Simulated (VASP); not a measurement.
# Te2Pt in VASP: further runs, part 2 of 2

VASP 6.6.1. The steps go on from the part before.

## (3) Single point, PBE+D3(BJ)

The input, INCAR:

```
ALGO     = Normal         # electronic algorithm
DIPOL    = 0.5 0.5 0.500
EDIFF    = 1E-6           # SCF threshold, eV
ENCUT    = 400            # plane-wave cutoff, eV
GGA      = PE             # functional
GGA_COMPAT= F            
IDIPOL   = 3            
ISIF     = 2              # what is computed and relaxed
ISMEAR   = 0              # smearing method
IVDW     = 12             # dispersion correction
LASPH    = T              # aspherical terms in the spheres
LCHARG   = F              # write CHGCAR
LDIPOL   = T            
LREAL    = F              # projectors in reciprocal space
LWAVE    = F              # write WAVECAR
NBANDS   = 18             # bands
NELM     = 120            # most SCF steps
NELMDL   = -8           
PREC     = Accurate       # precision mode
SIGMA    = 0.02           # smearing width, eV
```

The input, KPOINTS:

```
k-points
0
Gamma
  9 9 1
```

The input, POSCAR:

```
Te2Pt
1.0
    4.0270000000      0.0000000000      0.0000000000
   -2.0135000000      3.4874843010      0.0000000000
    0.0000000000      0.0000000000     31.4383923286
Te Pt
2 1
Direct
    0.6666666667      0.3333333333      0.4528760891
    0.3333333333      0.6666666667      0.5471239109
    0.0000000000      0.0000000000      0.5000000000
```

Potentials or basis: VASP PAW PBE potentials, release 64 (Te, Pt).

Launch:

```bash
$ cat potpaw_PBE.64/Te/POTCAR potpaw_PBE.64/Pt/POTCAR > POTCAR
$ mpirun -np 1 vasp_std > vasp.out
```

OUTCAR:

```text
EDIFF = 1E-6
   ENCUT = 400
   GGA = PE
   ISIF = 2
   ISMEAR = 0
   IVDW = 12
   LASPH = T
   LREAL = F
   NELM = 120
   NELMDL = -8
   PREC = Accurate
 IVDW          = 12

 ion  position               nearest neighbor table
   1  0.667  0.333  0.453-   3 2.76   3 2.76   3 2.76
   2  0.333  0.667  0.547-   3 2.76   3 2.76   3 2.76
   3  0.000  0.000  0.500-   1 2.76   2 2.76   2 2.76   1 2.76   1 2.76   2 2.76

  LATTYP: Found a hexagonal cell.
 ALAT       =     4.0270000000
 C/A-ratio  =     7.8069014970

  Lattice vectors:

 A1 = (   4.0270000000,   0.0000000000,   0.0000000000)
 A2 = (  -2.0135000000,   3.4874843010,   0.0000000000)
 A3 = (   0.0000000000,   0.0000000000,  31.4383923286)

Analysis of symmetry for initial positions (statically):
=====================================================================
 Subroutine PRICEL returns:
 Original cell was already a primitive cell.

 Routine SETGRP: Setting up the symmetry group for a
 hexagonal supercell.

 Subroutine GETGRP returns: Found 12 space group operations
 (whereof 12 operations were pure point group operations)
 out of a pool of 24 trial point group operations.

The static configuration has the point symmetry D_3d.

Analysis of symmetry for dynamics (positions and initial velocities):
=====================================================================
 Subroutine PRICEL returns:
 Original cell was already a primitive cell.

 Routine SETGRP: Setting up the symmetry group for a
 hexagonal supercell.

 Subroutine GETGRP returns: Found 12 space group operations
 (whereof 12 operations were pure point group operations)
 out of a pool of 24 trial point group operations.

The dynamic configuration has the point symmetry D_3d.

 Subroutine INISYM returns: Found 12 space group operations
 (whereof 12 operations are pure point group operations),
 and found     1 'primitive' translations

----------------------------------------------------------------------------------------

                                     Primitive cell

  volume of cell :     441.5239

  direct lattice vectors                    reciprocal lattice vectors
     4.027000000  0.000000000  0.000000000     0.248323814  0.143369821  0.000000000
    -2.013500000  3.487484301  0.000000000     0.000000000  0.286739642  0.000000000
     0.000000000  0.000000000 31.438392329     0.000000000  0.000000000  0.031808242

  length of vectors
     4.027000000  4.027000000 31.438392329     0.286739642  0.286739642  0.031808242

  position of ions in fractional coordinates (direct lattice)
     0.666666667  0.333333333  0.452876089
     0.333333333  0.666666667  0.547123911
     0.000000000  0.000000000  0.500000000

  ion indices of the primitive-cell ions
   primitive index   ion index
                 1           1
                 2           2
                 3           3

----------------------------------------------------------------------------------------

 KPOINTS: k-points

Automatic generation of k-mesh.
 Grid dimensions read from file:
[... 28 lines left out ...]
  0.222222  0.111111  0.000000     12.000000
  0.333333  0.111111  0.000000     12.000000
  0.444444  0.111111  0.000000      6.000000
  0.222222  0.222222  0.000000      6.000000
  0.333333  0.222222  0.000000     12.000000
  0.333333  0.333333  0.000000      2.000000
   k-points           NKPTS =     12   k-points in BZ     NKDIM =     12   number of bands    NBANDS=     18
   number of dos      NEDOS =    301   number of ions     NIONS =      3
   total plane-waves  NPLWV = 164640
   dimension x,y,z NGX =    28 NGY =   28 NGZ =  210
   dimension x,y,z NGXF=    56 NGYF=   56 NGZF=  420
   ions per type =               2   1
   NGX,Y,Z   is equivalent  to a cutoff of  11.56, 11.56, 11.10 a.u.
   NGXF,Y,Z  is equivalent  to a cutoff of  23.12, 23.12, 22.21 a.u.
 SYSTEM =  unknown system
   PREC   = accura    normal or accurate (medium, high low for compatibility)
   ISTART =      0    job   : 0-new  1-cont  2-samecut
   ICHARG =      2    charge: 1-file 2-atom 10-const
   ISPIN  =      1    spin polarized calculation?
   LNONCOLLINEAR =      F non collinear calculations
   LSORBIT =      F    spin-orbit coupling
   LASPH  =      T    aspherical Exc in radial PAW
   ENCUT  =  400.0 eV  29.40 Ry    5.42 a.u.   6.57  6.57 51.27*2*pi/ulx,y,z
   NELM   =    120;   NELMIN=  2; NELMDL= -8     # of ELM steps
   EDIFF  = 0.1E-05   stopping-criterion for ELM
   LREAL  =      F    real-space projection
   EDIFFG = 0.1E-04   stopping-criterion for IOM
   NSW    =      0    number of steps for IOM
   IBRION =     -1    ionic relax: 0-MD 1-quasi-New 2-CG
   NFREE  =      0    steps in history (QN), initial steepest desc. (CG)
   ISIF   =      2    stress and relaxation
   ISYM   =      2    0-nonsym 1-usesym 2-fastsym
   POTIM  = 0.5000    time-step for ionic-motion
   TEBEG  =    0.0;   TEEND  =   0.0 temperature during run
   PSTRESS=    0.0 pullay stress
   NELECT =      22.0000    total number of electrons
   NUPDOWN=      -1.0000    fix difference up-down
   EMIN   =  10.00;   EMAX   =-10.00  energy-range for DOS
   EFERMI =   0.00;   METHOD = LEGACY
   ISMEAR =     0;   SIGMA  =   0.02  broadening in eV -4-tet -1-fermi 0-gaus
   EFERMI_NEDOS =   21; number of points for ismear=-14 and -15
   IALGO  =     38    algorithm
   IMIX   =      4    mixing-type and parameters
     AMIX     =   0.40;   BMIX     =  1.00
     AMIX_MAG =   1.60;   BMIX_MAG =  1.00
  volume/ion in A,a.u.               =     147.17       993.18
  Fermi-wavevector in a.u.,A,eV,Ry     =   0.602418  1.138404  4.937649  0.362907
  Thomas-Fermi vector in A             =   1.655018
   LORBIT       =      0    0 simple, 1 ext, 2 COOP (PROOUT), +10 PAW based schemes
   GGA     = PE    functional components
   LHFCALC =     F    Hartree Fock is set to
   AEXX    =    0.0000 exact exchange contribution
   IVDW    =    12    specifies the selected vdW correction
   LEPSILON=     F    determine dielectric tensor
   LRPA    =     F    only Hartree local field effects (RPA)
 non-spin polarized calculation
 Gauss-broadening in eV      SIGMA  =   0.02
  energy-cutoff  :      400.00
  volume of cell :      441.52
 maximum number of plane-waves:      8095
 NGX is ok and might be reduce to    28

 dipolmoment           0.000000      0.000000      0.000000 electrons x Angstroem

 number of electron      22.0000007 magnetization

 dipolmoment           0.000000      0.000000     -0.000000 electrons x Angstroem

 Free energy of the ion-electron system (eV)
  ---------------------------------------------------
  ext. energy  EPLUGINS =         0.00000000
  ---------------------------------------------------
  free energy    TOTEN  =       -13.39782182 eV

  energy without entropy =      -13.39782182  energy(sigma->0) =      -13.39782182

 E-fermi :  -2.4010     XC(G=0):  -2.2746

 val. band max:       -2.5061782900   @ k =   0.0000   0.0000   0.0000
 cond. band min:      -1.9726999364   @ k =   0.2222   0.2222   0.0000
 fundamental gap:      0.5334783536
 Fermi energy:        -2.4010288422

 k-point     1 :       0.0000    0.0000    0.0000
  band No.  band energies     occupation
      1     -15.0015      2.00000
      2     -13.4413      2.00000
      3      -7.4663      2.00000
      4      -7.1764      2.00000
      5      -7.1764      2.00000
      6      -5.6434      2.00000
[... 229 lines left out ...]
      5      -7.1773      2.00000
      6      -6.0556      2.00000
[... 10 lines left out ...]
     17       4.4926      0.00000
     18       4.9215      0.00000

------------------------ aborting loop because EDIFF is reached ----------------------------------------

 vacuum level on the upper side and lower side of the slab       (xc-potential included)        -0.007        -0.007

 Edisp (eV)   -0.99566

 E8    (eV) :    -0.4863

  FORCE on cell =-STRESS in cart. coord.  units (eV):
  Direction    XX          YY          ZZ          XY          YZ          ZX
  --------------------------------------------------------------------------------------
  -------------------------------------------------------------------------------------
  Total      -2.97809    -2.97809    -2.95667    -0.00000    -0.00000    -0.00000
  in kB     -10.80673   -10.80673   -10.72901    -0.00000    -0.00000    -0.00000
  external pressure =      -10.78 kB  Pullay stress =        0.00 kB

 VOLUME and BASIS-vectors are now :
 -----------------------------------------------------------------------------
  energy-cutoff  :      400.00
  volume of cell :      441.52
      direct lattice vectors                 reciprocal lattice vectors
     4.027000000  0.000000000  0.000000000     0.248323814  0.143369821  0.000000000
    -2.013500000  3.487484301  0.000000000     0.000000000  0.286739642  0.000000000
     0.000000000  0.000000000 31.438392329     0.000000000  0.000000000  0.031808242

 POSITION                                       TOTAL-FORCE (eV/Angst)
 -----------------------------------------------------------------------------------
      2.01350      1.16249     14.23770         0.000000      0.000000      0.991048
     -0.00000      2.32499     17.20070        -0.000000     -0.000000     -0.991048
      0.00000      0.00000     15.71920         0.000000      0.000000      0.000000
 -----------------------------------------------------------------------------------
    total drift:                               -0.000000      0.000000      0.000000

  FREE ENERGIE OF THE ION-ELECTRON SYSTEM (eV)
  ---------------------------------------------------
  free  energy   TOTEN  =       -14.3934827119 eV

  energy  without entropy=      -14.3934827119  energy(sigma->0) =      -14.39348271

 vacuum level on the upper side and lower side of the slab         2.129         2.129
```

Run time: 80 s. Hardware: 1 thread of Intel Xeon 8481C, shared host; peak memory 0.45 GiB.

Results:

| Property | Result |
| --- | --- |
| Free energy | -14.3935 eV |
| Largest force | 0.991 eV/Å |
| Band gap on the k mesh | 0.53 eV (least direct gap 1.07 eV) |
| Dispersion energy per atom | -0.332 eV |

Forces on the atoms (eV/Å):
```
Te   0.000  0.000  0.991
Te   0.000  0.000 -0.991
Pt   0.000  0.000  0.000
```

Caveat: spin-orbit coupling is left out, which moves the levels of the heavy elements.

## (4) Single point, PBE+D3(BJ)

This run uses another cell than the first one.

The input, INCAR:

```
SYSTEM = Te2Pt
PREC     = Accurate       ! precision mode
ENCUT    = 400            ! plane-wave cutoff, eV
EDIFF    = 1E-6           ! SCF threshold, eV
ISMEAR   = 0              ! smearing method
SIGMA    = 0.02           ! smearing width, eV
LREAL    = .False.        ! projectors in reciprocal space
LASPH    = .True.         ! aspherical terms in the spheres
NELM     = 120            ! most SCF steps
ALGO     = Normal         ! electronic algorithm
ISIF     = 2              ! what is computed and relaxed
LWAVE    = .False.        ! write WAVECAR
LCHARG   = .False.        ! write CHGCAR
LDIPOL   = .True.       
IDIPOL   = 3            
DIPOL    = 0.5 0.5 0.500
GGA      = PE             ! functional
IVDW     = 12             ! dispersion correction
NBANDS   = 18             ! bands
GGA_COMPAT= .False.      
NELMDL   = -8
```

The input, KPOINTS:

```
regular mesh
0
Gamma
  9 9 1
  0 0 0
```

The input, POSCAR:

```
Te2Pt
1.0
    4.0800000000      0.0000000000      0.0000000000
   -2.0400000000      3.5333836474      0.0000000000
    0.0000000000      0.0000000000     31.4383923286
Te Pt
2 1
Direct
    0.6666666667      0.3333333333      0.4551980908
    0.3333333333      0.6666666667      0.5448019092
    0.0000000000      0.0000000000      0.5000000000
```

Launch:

```bash
$ cat potpaw_PBE.64/Te/POTCAR potpaw_PBE.64/Pt/POTCAR > POTCAR
$ mpirun -np 1 vasp_std > vasp.out
```

Wall time 2.3 min (1 thread of Intel Xeon 8481C, shared host); peak memory 0.44 GiB.

It converged, with:

| Property | Result |
| --- | --- |
| Free energy | -14.4283 eV |
| Largest force | 0.556 eV/Å |
| Band gap on the k mesh | 0.73 eV (least direct gap 0.99 eV) |
| Dispersion energy per atom | -0.327 eV |

Forces on the atoms (eV/Å):
```
Te   0.000  0.000  0.556
Te   0.000  0.000 -0.556
Pt   0.000  0.000  0.000
```

Levels at points of the mesh, in eV from the valence-band top:
```
           k point  band 7  band 8  band 9  band 10  band 11  band 12  band 13  band 14  band 15  band 16
(0.00, 0.00, 0.00)   -3.05   -1.79   -0.57     0.00     0.00     2.21     2.21     3.75     4.16     4.61
```

Caveat: spin-orbit coupling is left out, which moves the levels of the heavy elements.

## (5) Summary

```csv
cell,gap on the mesh (eV),largest force (eV/Å)
"a = 4.027, b = 4.027, c = 31.438 Å, angles 90.0, 90.0, 120.0°, 3 atoms, atomic positions A",0.76,0.06
"a = 4.027, b = 4.027, c = 31.438 Å, angles 90.0, 90.0, 120.0°, 3 atoms, atomic positions B",0.53,0.99
"a = 4.080, b = 4.080, c = 31.438 Å, angles 90.0, 90.0, 120.0°, 3 atoms, atomic positions C",0.73,0.56
```

Alike in all rows: task single point; level PBE+D3(BJ); potentials or basis VASP PAW PBE potentials, release 64 (Te, Pt); no spin polarisation; k mesh 9 × 9 × 1; cutoff (eV) 400; smearing gaussian 0.02 eV.

Caveats: spin-orbit coupling is left out, which moves the levels of the heavy elements.

Total energies depend on the potentials used, so only differences within one code and one set of settings carry meaning.
